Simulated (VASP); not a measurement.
Input of a VASP 6.6.1 run:

Contents of INCAR:

```
SYSTEM = MoF
ALGO = Normal ; EDIFF = 1E-7
EDIFFG = -0.01 ; ENCUT = 600
GGA = PE ; IBRION = 2
ISIF = 3 ; ISMEAR = 0
LASPH = .TRUE. ; LCHARG = .FALSE.
LREAL = .FALSE. ; LWAVE = .FALSE.
NELM = 100 ; NSW = 100
PREC = Accurate ; SIGMA = 0.1
```

Contents of KPOINTS:

```
k-points
0
G
  18 18 22
  0 0 0
```

Contents of POSCAR:

```
MoF
1.0
    3.2210971332      0.0000000000      0.0000000000
    0.0000000000      3.2210971332      0.0000000000
    0.0000000000      0.0000000000      2.4909819166
Mo F
1 1
Direct
    0.0000000000      0.0000000000      0.0000000000
    0.5000000000      0.5000000000      0.5000000000
```

Potentials or basis: VASP PAW PBE potentials, release 64 (Mo_sv, F).

Command:

```console
$ cat potpaw_PBE.64/Mo_sv/POTCAR potpaw_PBE.64/F/POTCAR > POTCAR
$ mpirun -np 1 vasp_std > vasp.out
```

(1) What does it give for the relaxed volume?

(2) What does it give for the space group after relaxing (to 0.1 Å)?

(3) What does it give for the band gap on the k mesh?

## Answers

(1) 12.96 Å³/atom.

(2) P4/mmm (No. 123).

(3) zero (an odd number of electrons rules out a gap without spin polarisation).

Caveat: an odd number of electrons without spin polarisation forces a metal; a magnetic or distorted state may lie lower.

The PBE cell relaxation behind this (2 atoms in its input) needed 5.2 min (wall time) on one MPI rank of Intel Xeon 6975P-C (Granite Rapids). The host was shared with other jobs, which can slow a run.
